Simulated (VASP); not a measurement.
# C (Ccce) in VASP: single point with PBE

Aim: the single point of C with PBE.

Everything below comes from runs of VASP 6.6.1. Logs are shortened: lines on timing, memory, paths and dates and some standing lists are left out, and cuts for length are marked.

## Step 1: The cell of the first run

It takes space group Ccce (No. 68, orthorhombic). Conventional cell: a = 2.385 Å, b = 4.131 Å, c = 5.656 Å, α = 90.00°, β = 90.00°, γ = 90.00°. Within 2.0 Å of C (site symmetry 2) lie 4 C at 1.52 Å. Within 2.0 Å of C (site symmetry 222) lie 4 C at 1.52 Å.

The cell was generated, and may not be a known phase.

## Step 2: Single point, PBE, collinear spin

Contents of INCAR:

```
SYSTEM = C
PREC = Accurate ; ENCUT = 600
EDIFF = 1E-6 ; ISMEAR = 0
SIGMA = 0.1 ; LREAL = .FALSE.
LASPH = .TRUE. ; NELM = 200
ALGO = Normal ; ISIF = 2
LWAVE = .FALSE. ; LCHARG = .TRUE.
ISPIN = 2 ; MAGMOM = 1 1 1 1 1 1
LORBIT = 11 ; GGA = PE
LELF = .TRUE. ; LVHAR = .TRUE.
NBANDS = 25 ; GGA_COMPAT = .FALSE.
```

Contents of KPOINTS:

```
Automatic mesh
0
G
  12 12 4
  0 0 0
```

Contents of POSCAR:

```
C
1.0
    1.1923905900     -2.0652773300      0.0000000000
    1.1923905900      2.0652773300      0.0000000000
    0.0000000000      0.0000000000      5.6559580600
C
6
Direct
    0.0000000000      0.5000000000      0.3333336300
    0.5000000000      0.0000000000      0.6666663700
    0.5000000000      0.0000000000      0.1666663700
    0.0000000000      0.5000000000      0.8333336300
    0.0000000000      0.0000000000      0.5000000000
    0.5000000000      0.5000000000      0.0000000000
```

Potentials or basis: VASP PAW PBE potentials, release 64 (C).

Command:

```bash
$ cat potpaw_PBE.64/C/POTCAR > POTCAR
$ mpirun -np 1 vasp_std > vasp.out
```

OUTCAR:

```text
SYSTEM = C
   PREC = Accurate
   ENCUT = 600
   EDIFF = 1E-6
   ISMEAR = 0
   LREAL = .FALSE.
   LASPH = .TRUE.
   NELM = 200
   ISIF = 2
   ISPIN = 2
   LORBIT = 11
   GGA = PE

 ion  position               nearest neighbor table
   1  0.000  0.500  0.333-   5 1.52   5 1.52   3 1.52   3 1.52
   2  0.500  0.000  0.667-   5 1.52   5 1.52   4 1.52   4 1.52
   3  0.500  0.000  0.167-   6 1.52   6 1.52   1 1.52   1 1.52
   4  0.000  0.500  0.833-   6 1.52   6 1.52   2 1.52   2 1.52
   5  0.000  0.000  0.500-   1 1.52   2 1.52   1 1.52   2 1.52
   6  0.500  0.500  0.000-   3 1.52   4 1.52   3 1.52   4 1.52

  LATTYP: Found a hexagonal cell.
 ALAT       =     2.3847779286
 C/A-ratio  =     2.3716917169

  Lattice vectors:

 A1 = (   1.1923905900,  -2.0652773300,   0.0000000000)
 A2 = (   1.1923905900,   2.0652773300,   0.0000000000)
 A3 = (   0.0000000000,   0.0000000000,   5.6559580600)

Analysis of symmetry for initial positions (statically):
=====================================================================
 Subroutine PRICEL returns:
 Original cell was already a primitive cell.

 Routine SETGRP: Setting up the symmetry group for a
 hexagonal supercell.

 Subroutine GETGRP returns: Found  8 space group operations
 (whereof  4 operations were pure point group operations)
 out of a pool of 24 trial point group operations.

The static configuration has the point symmetry D_2 .
 The point group associated with its full space group is D_2h.

Analysis of symmetry for dynamics (positions and initial velocities):
=====================================================================
 Subroutine PRICEL returns:
 Original cell was already a primitive cell.

 Routine SETGRP: Setting up the symmetry group for a
 hexagonal supercell.

 Subroutine GETGRP returns: Found  8 space group operations
 (whereof  4 operations were pure point group operations)
 out of a pool of 24 trial point group operations.

The dynamic configuration has the point symmetry D_2 .
 The point group associated with its full space group is D_2h.

Analysis of structural, dynamic, and magnetic symmetry:
=====================================================================
 Subroutine PRICEL returns:
 Original cell was already a primitive cell.

 Routine SETGRP: Setting up the symmetry group for a
 hexagonal supercell.

 Subroutine GETGRP returns: Found  8 space group operations
 (whereof  4 operations were pure point group operations)
 out of a pool of 24 trial point group operations.

The overall configuration has the point symmetry D_2 .
 The point group associated with its full space group is D_2h.

 Subroutine INISYM returns: Found  8 space group operations
 (whereof  4 operations are pure point group operations),
 and found     1 'primitive' translations

----------------------------------------------------------------------------------------

                                     Primitive cell

  volume of cell :      27.8569

  direct lattice vectors                    reciprocal lattice vectors
     1.192390590 -2.065277330  0.000000000     0.419325684 -0.242098237  0.000000000
     1.192390590  2.065277330  0.000000000     0.419325684  0.242098237  0.000000000
     0.000000000  0.000000000  5.655958060     0.000000000  0.000000000  0.176804706

  length of vectors
     2.384777929  2.384777929  5.655958060     0.484195813  0.484195813  0.176804706

  position of ions in fractional coordinates (direct lattice)
     1.000000000  0.500000000  0.333333630
     0.500000000  1.000000000  0.666666370
     0.500000000  1.000000000  0.166666370
     1.000000000  0.500000000  0.833333630
     0.000000000  0.000000000  0.500000000
     0.500000000  0.500000000  0.000000000

  ion indices of the primitive-cell ions
   primitive index   ion index
                 1           1
                 2           2
                 3           3
                 4           4
                 5           5
                 6           6

----------------------------------------------------------------------------------------

[... 21 lines left out ...]

 Found    129 irreducible k-points:

 Following reciprocal coordinates:
            Coordinates               Weight
  0.000000  0.000000  0.000000      1.000000
  0.083333  0.000000  0.000000      4.000000
 -0.083333  0.083333  0.000000      2.000000
  0.166667  0.000000  0.000000      4.000000
 -0.166667  0.166667  0.000000      2.000000
  0.250000  0.000000  0.000000      4.000000
[... 16 lines left out ...]
 -0.083333  0.416667  0.000000      4.000000
 -0.416667  0.333333  0.000000      4.000000
 [... further k-points ...]
   k-points           NKPTS =    129   k-points in BZ     NKDIM =    129   number of bands    NBANDS=     25
   number of dos      NEDOS =    301   number of ions     NIONS =      6
   total plane-waves  NPLWV =  19200
   dimension x,y,z NGX =    20 NGY =   20 NGZ =   48
   dimension x,y,z NGXF=    40 NGYF=   40 NGZF=   96
   ions per type =               6
   NGX,Y,Z   is equivalent  to a cutoff of  13.94, 13.94, 14.11 a.u.
   NGXF,Y,Z  is equivalent  to a cutoff of  27.88, 27.88, 28.22 a.u.
 SYSTEM =  C
   PREC   = accura    normal or accurate (medium, high low for compatibility)
   ISTART =      0    job   : 0-new  1-cont  2-samecut
   ICHARG =      2    charge: 1-file 2-atom 10-const
   ISPIN  =      2    spin polarized calculation?
   LNONCOLLINEAR =      F non collinear calculations
   LSORBIT =      F    spin-orbit coupling
   LASPH  =      T    aspherical Exc in radial PAW
   ENCUT  =  600.0 eV  44.10 Ry    6.64 a.u.   4.76  4.76 11.30*2*pi/ulx,y,z
   NELM   =    200;   NELMIN=  2; NELMDL= -5     # of ELM steps
   EDIFF  = 0.1E-05   stopping-criterion for ELM
   LREAL  =      F    real-space projection
[... 7 lines left out ...]
   TEBEG  =    0.0;   TEEND  =   0.0 temperature during run
   PSTRESS=    0.0 pullay stress
   NELECT =      24.0000    total number of electrons
   NUPDOWN=      -1.0000    fix difference up-down
   EMIN   =  10.00;   EMAX   =-10.00  energy-range for DOS
   EFERMI =   0.00;   METHOD = LEGACY
   ISMEAR =     0;   SIGMA  =   0.10  broadening in eV -4-tet -1-fermi 0-gaus
   EFERMI_NEDOS =   21; number of points for ismear=-14 and -15
   IALGO  =     38    algorithm
   IMIX   =      4    mixing-type and parameters
     AMIX     =   0.40;   BMIX     =  1.00
     AMIX_MAG =   1.60;   BMIX_MAG =  1.00
  volume/ion in A,a.u.               =       4.64        31.33
  Fermi-wavevector in a.u.,A,eV,Ry     =   1.557761  2.943742 33.016169  2.426620
  Thomas-Fermi vector in A             =   2.661364
   LORBIT       =     11    0 simple, 1 ext, 2 COOP (PROOUT), +10 PAW based schemes
   GGA     = PE    functional components
   LHFCALC =     F    Hartree Fock is set to
   AEXX    =    0.0000 exact exchange contribution
   IVDW    =     0    specifies the selected vdW correction
   LEPSILON=     F    determine dielectric tensor
   LRPA    =     F    only Hartree local field effects (RPA)
 spin polarized calculation
 Gauss-broadening in eV      SIGMA  =   0.10
  energy-cutoff  :      600.00
  volume of cell :       27.86
 maximum number of plane-waves:       942
   NGX =  9   NGY =  9   NGZ = 23

 number of electron      23.9999998 magnetization      -0.0001680

 number of electron      23.9999998 magnetization       0.0000579

 Free energy of the ion-electron system (eV)
  ---------------------------------------------------
  ext. energy  EPLUGINS =         0.00000000
  ---------------------------------------------------
  free energy    TOTEN  =       -44.67651488 eV

  energy without entropy =      -44.67638717  energy(sigma->0) =      -44.67645102

 E-fermi :  14.4199     XC(G=0): -14.5726

 val. band max:       14.3508914876   @ k =   0.5000   0.5000   0.0000
 cond. band min:      14.4921060165   @ k =   0.0000   0.0000   0.0000
 fundamental gap:      0.1412145288
 Fermi energy:        14.4198732787

 spin component 1

 k-point     1 :       0.0000    0.0000    0.0000
  band No.  band energies     occupation
      1     -11.2716      1.00000
      2      -7.5551      1.00000
      3      -7.5490      1.00000
      4       2.9652      1.00000
      5       2.9928      1.00000
      6       8.2519      1.00000
[... 637 lines left out ...]
     23      30.4492      0.00000
     24      31.3131      0.00000

 [... further k-points ...]

 spin component 2

 k-point     1 :       0.0000    0.0000    0.0000
  band No.  band energies     occupation
      1     -11.2716      1.00000
      2      -7.5551      1.00000
      3      -7.5490      1.00000
      4       2.9652      1.00000
      5       2.9928      1.00000
      6       8.2518      1.00000
[... 637 lines left out ...]
     23      30.4491      0.00000
     24      31.3130      0.00000

 [... further k-points ...]

 [bands above 24 left out]

------------------------ aborting loop because EDIFF is reached ----------------------------------------

  FORCE on cell =-STRESS in cart. coord.  units (eV):
  Direction    XX          YY          ZZ          XY          YZ          ZX
  --------------------------------------------------------------------------------------
  -------------------------------------------------------------------------------------
  Total       24.1901563     26.6040580      4.3485284      0.0000000      0.0000000      0.0000000
  in kB     1391.2851942   1530.1195856    250.1035193      0.0000000      0.0000000      0.0000000
  external PRESSURE =    1057.1694330 kB  Pullay stress =       0.0000000 kB

 VOLUME and BASIS-vectors are now :
 -----------------------------------------------------------------------------
  energy-cutoff  :      600.00
  volume of cell :       27.86
      direct lattice vectors                 reciprocal lattice vectors
     1.192390590 -2.065277330  0.000000000     0.419325684 -0.242098237  0.000000000
     1.192390590  2.065277330  0.000000000     0.419325684  0.242098237  0.000000000
     0.000000000  0.000000000  5.655958060     0.000000000  0.000000000  0.176804706

 POSITION                                       TOTAL-FORCE (eV/Angst)
 -----------------------------------------------------------------------------------
      0.59620      1.03264      1.88532        -0.000000      0.000000      0.058165
      0.59620     -1.03264      3.77064         0.000000     -0.000000     -0.058165
      0.59620     -1.03264      0.94266         0.000000     -0.000000     -0.058165
      0.59620      1.03264      4.71330         0.000000     -0.000000      0.058165
      0.00000      0.00000      2.82798         0.000000      0.000000      0.000000
      1.19239      0.00000      0.00000         0.000000      0.000000      0.000000
 -----------------------------------------------------------------------------------
    total drift:                                0.000000     -0.000000      0.000000

  FREE ENERGIE OF THE ION-ELECTRON SYSTEM (eV)
  ---------------------------------------------------
  free  energy   TOTEN  =       -44.6765148819 eV

  energy  without entropy=      -44.6763871666  energy(sigma->0) =      -44.67645102

 total charge

# of ion       s       p       d       tot
------------------------------------------
    1        0.863   1.801   0.000   2.664
    2        0.863   1.801   0.000   2.664
    3        0.863   1.801   0.000   2.664
    4        0.863   1.801   0.000   2.664
    5        0.877   1.764   0.000   2.641
    6        0.877   1.764   0.000   2.641
--------------------------------------------------
tot          5.205  10.731   0.000  15.936

 magnetization (x)

# of ion       s       p       d       tot
------------------------------------------
    1        0.000  -0.000   0.000   0.000
    2        0.000  -0.000   0.000   0.000
    3        0.000  -0.000   0.000   0.000
    4        0.000  -0.000   0.000   0.000
    5        0.000   0.000   0.000   0.000
    6        0.000   0.000   0.000   0.000
--------------------------------------------------
tot          0.000   0.000   0.000   0.000
```

Wall time 5.5 min (1 thread of Oxide Virtual Turin-like, shared host); peak memory 0.22 GiB.

Results:

| Property | Result |
| --- | --- |
| Free energy | -44.6765 eV |
| Pressure | 105.7 GPa |
| Largest force | 0.058 eV/Å |
| Band gap on the k mesh | zero (filled and empty bands overlap) |
| Net moment | 0.00 μB per cell |
| Valence electrons inside the program's atomic spheres | C 2.66, 2.64 (each value once) |

Forces on the atoms (eV/Å):
```
C    0.000  0.000  0.058
C    0.000  0.000 -0.058
C    0.000  0.000 -0.058
C    0.000  0.000  0.058
C    0.000  0.000  0.000
C    0.000  0.000  0.000
```

Levels at points of the mesh, in eV from the Fermi level:
Spin up:
```tsv
k point	band 10	band 11	band 12	band 13	band 14	band 15
(0.00, 0.00, 0.00)	-2.03	-1.66	0.07	3.97	5.26	9.24
(0.50, 0.00, 0.00)	-6.33	-5.15	-5.15	1.41	1.41	3.42
(0.50, 0.50, 0.00)	-6.07	-4.19	-3.33	-0.07	0.50	4.46
(0.00, 0.00, 0.50)	-2.48	-1.04	-1.04	5.69	5.69	8.38
(0.50, 0.00, 0.50)	-6.30	-4.40	-4.40	2.04	2.04	6.09
(0.50, 0.50, 0.50)	-5.34	-4.76	-4.76	2.42	2.42	3.77
```
Spin down:
```csv
k point,band 8,band 9,band 10,band 11,band 12,band 13,band 14,band 15,band 16,band 17
"(0.00, 0.00, 0.00)",-3.13,-2.04,-2.03,-1.66,0.07,3.97,5.26,9.24,9.44,9.60
"(0.50, 0.00, 0.00)",-7.35,-6.33,-6.33,-5.15,-5.15,1.41,1.41,3.42,3.42,8.66
"(0.50, 0.50, 0.00)",-8.30,-6.39,-6.07,-4.19,-3.33,-0.07,0.50,4.46,5.02,5.41
"(0.00, 0.00, 0.50)",-5.16,-2.48,-2.48,-1.04,-1.04,5.69,5.69,8.38,8.38,9.49
"(0.50, 0.00, 0.50)",-10.32,-6.30,-6.30,-4.40,-4.40,2.04,2.04,6.09,6.09,7.18
"(0.50, 0.50, 0.50)",-10.57,-5.34,-5.34,-4.76,-4.76,2.42,2.42,3.77,3.77,8.15
```

Caveat: the stress differs along the axes, from 25 to 153 GPa.

The gap in the log of VASP goes by the Fermi energy; the results here count the filled bands.